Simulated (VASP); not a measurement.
Wanted: the native input for a VASP 6.6.1 run.

| Property | Result |
| --- | --- |
| Task | single point |
| Functional | r2SCAN |
| Potentials or basis | VASP PAW PBE potentials, release 64 (Mo_sv, Te) |
| Cutoff | 520 eV |
| k mesh | 12 × 12 × 1 |
| Occupations | gaussian, width 0.01 eV |
| Spin | no spin polarisation |
| Dipole correction | yes |
| Further INCAR settings | ALGO = Normal; EDIFF = 1e-06; NBANDS = 20 |

Te2Mo, a slab with vacuum:

```
Mo Te
1.0
     3.45452    0.00000    0.00000
    -1.72726    3.08423    0.00000
     0.00000    0.00000   31.53418
Mo Te
1 2
Cartesian
  0.0000 2.0651 9.0000
  1.7273 1.0236 10.8084
  1.7273 1.0236 7.1916
```

This cell differs from its parent crystal: uniaxial x strain -3.0%.

One way to write it, as run:

POSCAR

```
Te2Mo
1.0
    3.4545203246      0.0000000000      0.0000000000
   -1.7272601623      3.0842292361      0.0000000000
    0.0000000000      0.0000000000     31.5341825584
Mo Te
1 2
Direct
    0.3347759184      0.6695518368      0.2854045759
    0.6659453741      0.3318907483      0.3427523464
    0.6659453741      0.3318907483      0.2280568054
```

INCAR.step1

```
SYSTEM = Te2Mo
ALGO     = Normal         ! electronic algorithm
DIPOL    = 0.5 0.5 0.285
EDIFF    = 1E-4           ! SCF threshold, eV
ENCUT    = 520            ! plane-wave cutoff, eV
GGA      = PE             ! functional
IDIPOL   = 3            
ISMEAR   = 0              ! smearing method
LASPH    = .True.         ! aspherical terms in the spheres
LCHARG   = .False.        ! write CHGCAR
LDIPOL   = .True.       
LREAL    = .False.        ! projectors in reciprocal space
LWAVE    = .True.         ! write WAVECAR
NBANDS   = 20             ! bands
NELM     = 80             ! most SCF steps
PREC     = Accurate       ! precision mode
SIGMA    = 0.01           ! smearing width, eV
```

INCAR.step2

```
SYSTEM = Te2Mo
ALGO     = Normal         ! electronic algorithm
DIPOL    = 0.5 0.5 0.285
EDIFF    = 1E-6           ! SCF threshold, eV
ENCUT    = 520            ! plane-wave cutoff, eV
IDIPOL   = 3            
ISIF     = 2              ! what is computed and relaxed
ISMEAR   = 0              ! smearing method
ISTART   = 1            
LASPH    = .True.         ! aspherical terms in the spheres
LCHARG   = .True.         ! write CHGCAR
LDIPOL   = .True.       
LELF     = .True.         ! ELF
LMIXTAU  = .True.       
LREAL    = .False.        ! projectors in reciprocal space
LVACPOTAV= .True.       
LVHAR    = .True.       
LWAVE    = .False.        ! write WAVECAR
METAGGA  = R2SCAN         ! meta-GGA
NBANDS   = 20             ! bands
NELM     = 80             ! most SCF steps
PREC     = Accurate       ! precision mode
SIGMA    = 0.01           ! smearing width, eV
```

KPOINTS

```
k-points
0
Gamma
  12 12 1
  0 0 0
```

Potentials or basis: VASP PAW PBE potentials, release 64 (Mo_sv, Te).

Run with:

```bash
$ cat potpaw_PBE.64/Mo_sv/POTCAR potpaw_PBE.64/Te/POTCAR > POTCAR
$ cp INCAR.step1 INCAR
$ mpirun -np 1 vasp_std > vasp.out
$ cp INCAR.step2 INCAR
$ mpirun -np 1 vasp_std > vasp.out
```

Results of the run:

```json
{
  "Largest force": "0.026 eV/Å",
  "Band gap on the k mesh": "1.25 eV",
  "Ionisation potential of the upper face": "4.99 eV"
}
```

Caveat: the cell differs from its parent crystal (uniaxial x strain -3.0%); the PAW data sets were made with another functional, which shifts forces and pressure a little; spin-orbit coupling is left out, which moves the levels of the heavy elements.

It took 55 min on 1 thread of Oxide Virtual Turin-like Processor, on a shared host, peak memory 0.65 GiB.
